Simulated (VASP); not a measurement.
A run of VASP 6.6.1:

The input INCAR:

```
PREC = Accurate
ENCUT = 520
EDIFF = 1E-6
ISMEAR = 0
SIGMA = 0.05
LREAL = F
LASPH = T
NELM = 150
ALGO = Fast
ISIF = 2
LWAVE = F
LCHARG = T
ISPIN = 2
MAGMOM = 0.05 0 0
LORBIT = 11
LMAXMIX = 6
GGA = PS
LELF = T
LVHAR = T
NBANDS = 30
```

KPOINTS

```
Automatic mesh
0
Gamma
  8 8 8
```

File POSCAR:

```
PaAgGe
1.0
    4.3408907724      0.0000000000      0.0000000000
   -2.1704453862      3.7593216840      0.0000000000
    0.0000000000      0.0000000000      3.7686318412
Pa Ag Ge
1 1 1
Direct
    0.0000000000      0.0000000000      0.0000000000
    0.6666666667      0.3333333333      0.5000000000
    0.3333333333      0.6666666667      0.5000000000
```

Potentials or basis: VASP PAW PBE potentials, release 64 (Pa, Ag, Ge_d).

The run is started by

```console
$ cat potpaw_PBE.64/Pa/POTCAR potpaw_PBE.64/Ag/POTCAR potpaw_PBE.64/Ge_d/POTCAR > POTCAR
$ mpirun -np 1 vasp_std > vasp.out
```

Hardware: 1 thread of Intel(R) Xeon(R) Platinum 8488C (Sapphire Rapids), on a shared host.

Task: How long does it take, and how much memory?

Result: Wall time 7.1 min on 1 thread of Intel(R) Xeon(R) Platinum 8488C (Sapphire Rapids) (shared host), peak memory 0.33 GiB. Counts: scf iterations 66, k points 50.
